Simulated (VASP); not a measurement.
A run of VASP 6.6.1 is set up as follows.

INCAR

```
SYSTEM = La8O11
  ALGO = Normal
  EDIFF = 1E-7
  ENCUT = 520
  GGA = PE
  ISIF = 2
  ISMEAR = 0
  LASPH = .True.
  LCHARG = .False.
  LREAL = Auto
  LWAVE = .False.
  NBANDS = 92
  NELM = 100
  PREC = Accurate
  SIGMA = 0.05
```

KPOINTS

```
k-points
0
Gamma
  2 2 2
  0 0 0
```

File POSCAR:

```
La8O11
1.0
   -3.9307780000     -6.8083070000      0.0000000000
    5.8961670000     -3.4041530000      0.0000000000
    0.0000000000      0.0000000000      6.1119540000
La O
8 11
Direct
    0.5077138418      0.6638113201      0.7474675038
    0.4964428245      0.3318607721      0.2497196478
    0.2500000022      0.1714979424      0.7537435655
    0.2500000589      0.8299162374      0.2008552420
   -0.0077136911      0.6638112850      0.7474675038
    0.0035571592      0.3318607501      0.2497196478
    0.7500000312      0.1685219606      0.7558319320
    0.7500000154      0.8374499163      0.2452670619
    0.4988675801      0.3341804445      0.6452537110
    0.7500000887      0.5107000614      0.0058058356
    0.2499999348      0.1448136126      0.3681377510
    0.4906973687      0.6739892919      0.3618109691
    0.5090685301      0.0055835220      0.0008509554
    0.0093027026      0.6739891965      0.3618109691
    0.0011324217      0.3341803748      0.6452537110
    0.2499999827      0.4762128400      0.0155940310
    0.7500000291      0.1709733822      0.3573407130
    0.7500000224      0.8377304421      0.6413268163
   -0.0090685264      0.0055835657      0.0008509554
```

Potentials or basis: VASP PAW PBE potentials, release 64 (La, O).

Run with:

```console
$ cat potpaw_PBE.64/La/POTCAR potpaw_PBE.64/O/POTCAR > POTCAR
$ mpirun -np 1 vasp_std > vasp.out
```

Question: What does it give for the band gap on the k mesh?

Answer: 0.15 eV.

Question: Estimate the pressure.

Answer: 1.5 GPa.

Question: Predict the largest force.

Answer: 0.029 eV/Å.

Stress tensor (GPa, compression positive):
```
 0.75  0.11 -0.07
 0.11  0.88  0.04
-0.07  0.04  2.88
```

Caveat: the k points lie up to 0.51 Å⁻¹ apart; spin-orbit coupling is left out, which moves the levels of the heavy elements.

Run time: the PBE single point behind this (19 atoms in its input) took 15 min of wall time on one MPI rank of Intel Xeon Platinum 8488C (Sapphire Rapids). The host was shared with other jobs, which can slow a run.
